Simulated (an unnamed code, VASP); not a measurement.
Two plane-wave programs on ZrH3

File INCAR:

```
  ALGO = Normal
  EDIFF = 1E-6
  ENCUT = 500
  GGA = PS
  GGA_COMPAT = False
  ISIF = 2
  ISMEAR = -1
  LASPH = True
  LCHARG = True
  LELF = True
  LREAL = False
  LVHAR = True
  LWAVE = False
  NBANDS = 16
  NELM = 120
  PREC = Accurate
  SIGMA = 0.1
```

The input KPOINTS:

```
k-points
0
Gamma
  4 4 4
```

File POSCAR:

```
ZrH3
1.0
    3.1260380000      0.0000000000      0.0000000000
    0.0000000000      3.1260380000      0.0000000000
    0.0000000000      0.0000000000      3.1260380000
Zr H
1 3
Direct
    0.0000059821      0.0000453264     -0.0000259451
   -0.0003169843      0.4952216560      0.4997845173
    0.4993179308     -0.0021225861      0.5012597960
    0.5004576732      0.5027988901      0.0013037217
```

Input for the unnamed code:

```yaml
crystal:
  lattice:
    - [3.126038, 0.0, 0.0]
    - [0.0, 3.126038, 0.0]
    - [0.0, 0.0, 3.126038]
  atoms:
    - { symbol: Zr, position: [5.982103110137404e-06, 4.5326408615147096e-05, -2.594513808264173e-05] }
    - { symbol: H, position: [-0.0003169843319851313, 0.495221655981763, 0.49978451731125495] }
    - { symbol: H, position: [0.4993179307945007, -0.002122586051740922, 0.5012597959871008] }
    - { symbol: H, position: [0.500457673206017, 0.5027988900903071, 0.0013037216981233186] }
basis:
  ecutwfc: 530.0
kpoints:
  mp_grid:
    grid: [4, 4, 4]
hamiltonian:
  xc: pbesol
  pseudopotentials:
    kind: paw
scf:
  max_iter: 60
  convergence:
    dr2_threshold: 1.0e-05
  mixing:
    algorithm: msr1
    beta: 0.1
  occupations:
    method: fermi_dirac
output:
  forces: true
```

Alike in both runs: task single point; functional PBEsol; k mesh 4 × 4 × 4; no spin polarisation.

```csv
,VASP,unnamed code
version,VASP 6.6.1,unnamed code
potentials or method,"VASP PAW PBE potentials, release 64 (Zr_sv, H), cutoff 500 eV","plane waves, PAW"
occupations,"fermi-dirac, width 0.1 eV",fermi-dirac
valence electrons in the cell,15,15
```

|  | VASP | unnamed code | unnamed code less VASP |
| --- | --- | --- | --- |
| rms of the force components (eV/Å) | 0.010 | 0.010 | -0.0001 |

VASP's potentials were made for PBE, not for PBEsol. Atom by atom the forces differ by 0.000 eV/Å (rms over components). The unnamed code's warnings: force scf threshold loose.

The k mesh is coarse, so the values compare programs but aren't converged.
